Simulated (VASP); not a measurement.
Wanted: the native input for a VASP 6.6.1 run.

```
Task                   : single point
Functional             : PBE
Potentials or basis    : VASP PAW PBE potentials, release 64 (Pd_sv_GW, Co_sv, O)
Cutoff                 : 700 eV
k mesh                 : 9 × 9 × 9
Occupations            : fermi-dirac, width 0.05 eV
Spin                   : collinear spin, ferromagnetic start
Starting moments       : [0.0, 3.0, 0.0, 0.0] μB
Fixed moment           : 3 μB
Dipole correction      : no
Further INCAR settings : ALGO = Normal; EDIFF = 1e-06; NBANDS = 36
```

The structure of CoPdO2 lies in POSCAR:

```
CoPdO2
1.0
    1.4316899074      0.8265865534      5.9577715763
   -1.4316899074      0.8265865534      5.9577715763
    0.0000000000     -1.6531731068      5.9577715763
Pd Co O
1 1 2
Direct
    0.0000000000      0.0000000000      0.0000000000
    0.5000000000      0.5000000000      0.5000000000
    0.1124760000      0.1124760000      0.1124760000
    0.8875240000      0.8875240000      0.8875240000
```

These files were run (other wordings do the same):

INCAR

```
SYSTEM = CoPdO2
ALGO = Normal ; EDIFF = 1E-6
ENCUT = 700 ; GGA = PE
GGA_COMPAT = .False. ; ISIF = 2
ISMEAR = -1 ; ISPIN = 2
LASPH = .True. ; LCHARG = .False.
LMAXMIX = 4 ; LORBIT = 11
LREAL = .False. ; LWAVE = .False.
MAGMOM = 0 3 0 0 ; NBANDS = 36
NELM = 200 ; NUPDOWN = 3.0
PREC = Accurate ; SIGMA = 0.05
```

KPOINTS

```
k-points
0
Gamma
  9 9 9
  0 0 0
```

Potentials or basis: VASP PAW PBE potentials, release 64 (Pd_sv_GW, Co_sv, O).

Run with:

```bash
$ cat potpaw_PBE.64/Pd_sv_GW/POTCAR potpaw_PBE.64/Co_sv/POTCAR potpaw_PBE.64/O/POTCAR > POTCAR
$ mpirun -np 1 vasp_std > vasp.out
```

Results of the run:

```json
{"Pressure": "13.9 GPa", "Largest force": "1.542 eV/Å", "Net moment": "3.00 μB per cell", "Site moments": "Pd +0.27; Co +2.21; O +0.19 μB", "Valence electrons inside the program's atomic spheres": "Pd 15.63; Co 14.92; O 5.02"}
```

Caveat: the cell stands under pressure; the total moment is fixed, so each spin has its own Fermi level and the state may be an excited one; a cell with one magnetic atom can't hold antiferromagnetic order, which such compounds often take; forces of over 1 eV/Å act on the atoms, so gaps and moduli don't describe the material at rest.

Run time: 36 min on 1 thread of Intel(R) Xeon(R) Platinum 8488C (Sapphire Rapids), on a shared host, peak memory 0.73 GiB.
